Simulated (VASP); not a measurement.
Here is a VASP 6.6.1 calculation.

File INCAR:

```
SYSTEM = Bi
ALGO = Fast ; EDIFF = 1E-6
ENCUT = 520 ; GGA = PE
ISIF = 2 ; ISMEAR = 0
LASPH = .True. ; LCHARG = .False.
LREAL = .False. ; LWAVE = .False.
NBANDS = 22 ; NELM = 100
PREC = Accurate ; SIGMA = 0.1
```

The input KPOINTS:

```
k-points
0
Gamma
  12 12 10
  0 0 0
```

Contents of POSCAR:

```
Bi
1.0
    4.3769524054      0.0000000000      0.0000000000
   -2.1884762026      3.7905519742      0.0000000000
    0.0000000000      0.0000000000      4.2431670075
Bi
2
Direct
    0.6666666667      0.3333333333      0.2500000000
    0.3333333333      0.6666666667      0.7500000000
```

Potentials or basis: VASP PAW PBE potentials, release 64 (Bi_d).

Run with:

```console
$ cat potpaw_PBE.64/Bi_d/POTCAR > POTCAR
$ mpirun -np 1 vasp_std > vasp.out
```

(1) Estimate the band gap on the k mesh.

(2) Predict the pressure.

Answers

(1) zero (bands 15 and 16 overlap by 2.62 eV).

(2) -0.1 GPa.

Caveat: spin-orbit coupling is left out, which moves the levels of the heavy elements.

Run time: the PBE single point behind this (2 atoms in its input) took 2.7 min of wall time on one MPI rank of virtual AMD Turin. The host was shared, so the time is rough.
